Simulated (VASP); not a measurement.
# TePb: single point with PBE

The system is TePb.

```
CELL_PARAMETERS angstrom
0.00000 3.19473 3.19473
3.19473 0.00000 3.19473
3.19473 3.19473 0.00000
ATOMIC_POSITIONS crystal
Te 0.50000 0.50000 0.50000
Pb 0.00000 0.00000 0.00000
```

```
Program                : VASP 6.6.1
Task                   : single point
Functional             : PBE
Potentials or basis    : VASP PAW PBE potentials, release 64 (Te, Pb_d)
Cutoff                 : 500 eV
k mesh                 : 10 × 10 × 10
Occupations            : gaussian, width 0.05 eV
Spin                   : no spin polarisation
Dipole correction      : no
Further INCAR settings : ALGO = Normal; EDIFF = 1e-06; NBANDS = 17
```

```
Pressure               : 3.8 GPa
Band gap on the k mesh : 0.66 eV
```

Levels at points of the mesh, in eV from the valence-band top:
```tsv
k point	band 6	band 7	band 8	band 9	band 10	band 11	band 12	band 13	band 14	band 15
(0.00, 0.00, 0.00)	-12.32	-5.52	-1.49	-1.49	-1.49	4.10	4.10	4.10	5.70	5.70
(0.50, 0.00, 0.00)	-10.79	-8.78	-1.01	-1.01	0.00	0.66	1.17	1.17	8.42	9.22
(0.50, 0.50, 0.00)	-10.51	-7.36	-4.78	-3.01	-3.01	3.13	5.59	5.59	6.90	10.16
```

Wall time 35 s on 1 thread of Intel Xeon 8481C, with other jobs on the host, peak memory 0.23 GiB.

Caveat: the cell stands under pressure; spin-orbit coupling is left out, which moves the levels of the heavy elements. A k mesh can miss the band edges.
